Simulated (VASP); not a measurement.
Write the native input for VASP 6.6.1 that does the following.

| Quantity | Value |
| --- | --- |
| Task | single point |
| Functional | PBE |
| Potentials or basis | VASP PAW PBE potentials, release 64 (Re, P) |
| Cutoff | 600 eV |
| k mesh | 12 × 12 × 12 |
| Occupations | gaussian, width 0.05 eV |
| Spin | no spin polarisation |
| Dipole correction | no |
| Further INCAR settings | ALGO = Normal; EDIFF = 1e-06; NBANDS = 13 |

The structure of ReP lies in POSCAR:

```
ReP
1.0
    0.0000000000      2.4579799456      2.4579799456
    2.4579799456      0.0000000000      2.4579799456
    2.4579799456      2.4579799456      0.0000000000
Re P
1 1
Direct
    0.5000000000      0.5000000000      0.5000000000
    0.0000000000      0.0000000000      0.0000000000
```

One way to write it, as run:

INCAR

```
  ALGO = Normal
  EDIFF = 1E-6
  ENCUT = 600
  GGA = PE
  GGA_COMPAT = F
  ISIF = 2
  ISMEAR = 0
  LASPH = T
  LCHARG = F
  LREAL = F
  LWAVE = F
  NBANDS = 13
  NELM = 120
  PREC = Accurate
  SIGMA = 0.05
```

KPOINTS

```
k-points
0
Gamma
  12 12 12
```

Potentials or basis: VASP PAW PBE potentials, release 64 (Re, P).

Command:

```bash
$ cat potpaw_PBE.64/Re/POTCAR potpaw_PBE.64/P/POTCAR > POTCAR
$ mpirun -np 1 vasp_std > vasp.out
```

It gave:

| Quantity | Value |
| --- | --- |
| Pressure | 0.9 GPa |
| Band gap on the k mesh | zero (bands 6 and 7 overlap by 0.80 eV) |

Caveat: spin-orbit coupling is left out, which moves the levels of the heavy elements.

It took 60 s on 1 thread of Intel Xeon 8259CL, with other jobs on the host, peak memory 0.18 GiB.
